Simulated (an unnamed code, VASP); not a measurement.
# One calculation of Fe, two programs

```
CELL_PARAMETERS angstrom
2.79150 0.00000 0.00000
0.00000 2.79150 0.00000
0.00000 0.00000 2.79150
ATOMIC_POSITIONS crystal
Fe 0.00000 0.00000 0.00000
Fe 0.50000 0.50000 0.50000
```

Alike in both runs: task single point; functional PBE; k mesh 18 × 18 × 18; occupations fermi-dirac, width 0.05 eV; collinear spin.

```csv
,VASP,unnamed code
version,VASP 6.6.1,unnamed code
potentials or method,"VASP PAW PBE potentials, release 64 (Fe)","plane waves (420 eV) with PAW, scalar-relativistic"
plane-wave cutoff (eV),600,420
valence electrons in the cell,16,32
```

```tsv
	VASP	unnamed code	unnamed code less VASP
pressure (GPa)	9.0	9.2	+0.25
net moment per atom (μB)	2.12	2.10	-0.015
size of the moment on the site where the two differ most (μB)	2.10	2.14	+0.034
```

Site moments also hang on the region over which each program counts them. With one functional, cell and mesh, what is left measures potentials, basis and numerics. VASP's potentials hold 16 valence electrons a cell and the unnamed code's 32, so a difference there can come from the potentials and not from the codes.
